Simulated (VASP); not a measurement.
# Mn in VASP: further runs, part 2 of 2

VASP 6.6.1. Earlier steps stand in the parts before.

### 4 Single point, PBEsol

This run uses another cell than the first one, of 10.37 Å³/atom, 0.998 times its volume.

Contents of INCAR:

```
SYSTEM = Mn
PREC     = Accurate       ! precision mode
ENCUT    = 500            ! plane-wave cutoff, eV
EDIFF    = 1E-6           ! SCF threshold, eV
ISMEAR   = 0              ! smearing method
SIGMA    = 0.1            ! smearing width, eV
LREAL    = .FALSE.        ! projectors in reciprocal space
LASPH    = .TRUE.         ! aspherical terms in the spheres
NELM     = 120            ! most SCF steps
ALGO     = Normal         ! electronic algorithm
ISIF     = 2              ! what is computed and relaxed
LWAVE    = .FALSE.        ! write WAVECAR
LCHARG   = .TRUE.         ! write CHGCAR
GGA      = PS             ! functional
LELF     = .TRUE.         ! ELF
LVHAR    = .TRUE.       
NBANDS   = 12             ! bands
GGA_COMPAT= .FALSE.
```

Contents of KPOINTS:

```
Automatic mesh
0
G
  9 9 9
  0 0 0
```

Contents of POSCAR:

```
Mn
1.0
    1.9418655268      1.1211365846      0.7934906585
   -1.9418655268      1.1211365846      0.7934906585
    0.0000000000     -2.2422731692      0.7934906585
Mn
1
Direct
    0.5000000000      0.5000000000      0.5000000000
```

Potentials or basis: VASP PAW PBE potentials, release 64 (Mn_pv).

On the command line:

```bash
$ cat potpaw_PBE.64/Mn_pv/POTCAR > POTCAR
$ mpirun -np 1 vasp_std > vasp.out
```

OUTCAR:

```text
SYSTEM = Mn
   PREC = Accurate
   ENCUT = 500
   EDIFF = 1E-6
   ISMEAR = 0
   LREAL = .FALSE.
   LASPH = .TRUE.
   NELM = 120
   ISIF = 2
   GGA = PS

 ion  position               nearest neighbor table
   1  0.500  0.500  0.500-

  LATTYP: Found a trigonal (rhomboedric) cell.
 ALAT       =     2.3785324027
 COS(alpha) =    -0.3330614061

  Lattice vectors:

 A1 = (   1.9418655268,   1.1211365846,   0.7934906585)
 A2 = (  -1.9418655268,   1.1211365846,   0.7934906585)
 A3 = (   0.0000000000,  -2.2422731692,   0.7934906585)
[... 531 lines left out ...]
      4       6.3350      2.00000
      5       8.0823      2.00000
      6      10.4550      2.00000
      7      11.5372      0.00002
      8      12.3058      0.00000
      9      14.6621      0.00000
     10      20.9179      0.00000
     11      28.2516      0.00000
     12      32.1328      0.00000

 [... further k-points ...]
[... 5 lines left out ...]
  --------------------------------------------------------------------------------------
  -------------------------------------------------------------------------------------
  Total        0.0137346      0.0137346     -0.0003493      0.0000000      0.0000000      0.0000000
  in kB        2.1230252      2.1230252     -0.0539992      0.0000000      0.0000000      0.0000000
  external PRESSURE =       1.3973504 kB  Pullay stress =       0.0000000 kB

 VOLUME and BASIS-vectors are now :
 -----------------------------------------------------------------------------
  energy-cutoff  :      500.00
  volume of cell :       10.37
      direct lattice vectors                 reciprocal lattice vectors
     1.941865527  1.121136585  0.793490659     0.257484359  0.148658664  0.420084761
    -1.941865527  1.121136585  0.793490659    -0.257484359  0.148658664  0.420084761
     0.000000000 -2.242273169  0.793490659     0.000000000 -0.297317328  0.420084761

 POSITION                                       TOTAL-FORCE (eV/Angst)
 -----------------------------------------------------------------------------------
      0.00000      0.00000      1.19024         0.000000      0.000000     -0.000000
 -----------------------------------------------------------------------------------
    total drift:                                0.000000     -0.000000      0.000000

  FREE ENERGIE OF THE ION-ELECTRON SYSTEM (eV)
  ---------------------------------------------------
  free  energy   TOTEN  =        -9.5937960987 eV

  energy  without entropy=       -9.5822767380  energy(sigma->0) =       -9.58803642
```

OSZICAR:

```text
N       E                     dE             d eps       ncg     rms          rms(c)
DAV:   1     0.724305391058E+02    0.72431E+02   -0.79689E+03  2056   0.141E+03
DAV:   2    -0.102271587686E+02   -0.82658E+02   -0.79714E+02  2088   0.309E+02
DAV:   3    -0.114284622687E+02   -0.12013E+01   -0.11979E+01  2176   0.436E+01
DAV:   4    -0.114347388926E+02   -0.62766E-02   -0.62763E-02  2244   0.307E+00
DAV:   5    -0.114348137026E+02   -0.74810E-04   -0.74808E-04  2180   0.333E-01    0.149E+01
DAV:   6    -0.964936354252E+01    0.17855E+01   -0.47303E+00  2080   0.437E+01    0.170E+00
DAV:   7    -0.960710165452E+01    0.42262E-01   -0.13438E-01  2140   0.678E+00    0.853E-01
DAV:   8    -0.959408962520E+01    0.13012E-01   -0.32207E-03  2368   0.943E-01    0.182E-01
DAV:   9    -0.959379199682E+01    0.29763E-03   -0.10448E-03  2132   0.599E-01    0.292E-02
DAV:  10    -0.959379843159E+01   -0.64348E-05   -0.85896E-06  2212   0.378E-02    0.799E-03
DAV:  11    -0.959379588479E+01    0.25468E-05   -0.26052E-07  1312   0.812E-03    0.763E-04
DAV:  12    -0.959379609865E+01   -0.21386E-06   -0.28708E-08  1072   0.262E-03
   1 F= -.95937961E+01 E0= -.95880364E+01  d E =-.115194E-01
```

Run time: 8.3 s. Hardware: 1 thread of Intel Xeon Platinum 8259CL at 2.50GHz (Skylake/Cascade Lake), shared host; peak memory 0.12 GiB.

What came out:

```yaml
Free_energy: -9.5938 eV
Pressure: 0.1 GPa
```

Stress tensor (GPa, compression positive):
```
 0.21  0.00  0.00
 0.00  0.21  0.00
 0.00  0.00 -0.01
```

Levels at points of the mesh, in eV from the Fermi level:
```csv
k point,band 4,band 5,band 6,band 7,band 8,band 9
"(0.00, 0.00, 0.00)",-8.88,-1.67,-1.67,-1.66,0.34,0.34
```

Caveat: the PAW data sets were made with another functional, which shifts forces and pressure a little; the run has no spin polarisation.

### 5 Relaxation of cell and atoms, PBEsol

This run uses another cell than the first one, of 10.42 Å³/atom, 1.003 times its volume.

Contents of INCAR:

```
  PREC = Accurate
  ENCUT = 500
  EDIFF = 1E-7
  ISMEAR = 0
  SIGMA = 0.1
  LREAL = F
  LASPH = T
  NELM = 120
  ALGO = Normal
  ISIF = 3
  LWAVE = F
  LCHARG = F
  GGA = PS
  IBRION = 2
  NSW = 90
  EDIFFG = -0.04
  GGA_COMPAT = F
  NELMIN = 4
```

Contents of KPOINTS:

```
regular mesh
0
Gamma
  9 9 9
```

Contents of POSCAR:

```
Mn
1.0
    1.9737376085      1.1395379396      0.7718882714
   -1.9737376085      1.1395379396      0.7718882714
    0.0000000000     -2.2790758792      0.7718882714
Mn
1
Direct
    0.5000000000      0.5000000000      0.5000000000
```

On the command line:

```bash
$ cat potpaw_PBE.64/Mn_pv/POTCAR > POTCAR
$ mpirun -np 1 vasp_std > vasp.out
```

Wall time 27 s (1 thread of Intel Xeon Platinum 8259CL at 2.50GHz (Skylake/Cascade Lake), shared host); peak memory 0.12 GiB.

Results (log left out):

| Quantity | Value |
| --- | --- |
| Free energy | -9.5937 eV |
| Relaxed volume | 10.37 Å³/atom |
| Relaxed cell | a = 2.379 Å, b = 2.379 Å, c = 2.379 Å, α = 109.46°, β = 109.46°, γ = 109.46° |
| Space group after relaxing (to 0.05 Å) | Im-3m (No. 229) |
| Energy gained by relaxing | 8.8 meV/atom |
| Ionic steps | 5 |
| Pressure after relaxing | 0.1 GPa |

Stress tensor (GPa, compression positive):
```
 0.21  0.00  0.00
 0.00  0.21  0.00
 0.00  0.00 -0.12
```

The path:
| step | energy change (eV) | largest force (eV/Å) | pressure (GPa) | volume (Å³) |
| --- | --- | --- | --- | --- |
| 1 | 0.0000 | 0.0000 | -0.91 | 10.42 |
| 2 | -0.0080 | 0.0000 | 1.38 | 10.32 |
| 3 | -0.0083 | 0.0000 | 2.21 | 10.30 |
| 4 | -0.0070 | 0.0000 | -3.72 | 10.50 |
| 5 | -0.0088 | 0.0000 | 0.10 | 10.37 |

Final structure:
```xyz
1
Lattice="1.9421 1.1213 0.7933 -1.9421 1.1213 0.7933 0.0000 -2.2425 0.7933" Properties=species:S:1:pos:R:3 pbc="T T T"
Mn    0.0000    0.0000    1.1900
```

Levels at points of the mesh, in eV from the Fermi level:
```tsv
k point	band 2	band 3	band 4	band 5	band 6	band 7	band 8	band 9	band 10
(0.00, 0.00, 0.00)	-47.83	-47.83	-8.88	-1.67	-1.67	-1.66	0.34	0.34	24.00
```

Caveat: the k points lie up to 0.36 Å⁻¹ apart in the final cell; the PAW data sets were made with another functional, which shifts forces and pressure a little; the run has no spin polarisation. Spin polarisation is off, so any magnetic state and its effect on volume and gap are missing.

### 6 Overview

| task | cell | k mesh | cutoff (eV) | gap on the mesh (eV) | pressure (GPa) |
| --- | --- | --- | --- | --- | --- |
| single point | a = 2.381 Å, angles 109.5°, 1 atom | 28 × 28 × 28 | 520 | none | -0.1 |
| relaxation of cell and atoms | relaxed from a = 2.379 Å, angles 109.5°, 1 atom | 28 × 28 × 28 | 600 | none | 0.1 |
| single point | a = 2.379 Å, angles 109.5°, 1 atom | 9 × 9 × 9 | 500 | none | 0.1 |
| relaxation of cell and atoms | relaxed from a = 2.406 Å, angles 110.2°, 1 atom | 9 × 9 × 9 | 500 | none | 0.1 |

Alike in all rows: level PBEsol; potentials or basis VASP PAW PBE potentials, release 64 (Mn_pv); no spin polarisation; smearing gaussian 0.1 eV.

Caveats: some runs use coarse meshes; the PAW data sets were made with another functional, which shifts forces and pressure a little; the run has no spin polarisation; the relaxation stopped at its first step, so nothing moved (some runs).

Total energies depend on the potentials used, so only differences within one code and one set of settings carry meaning.
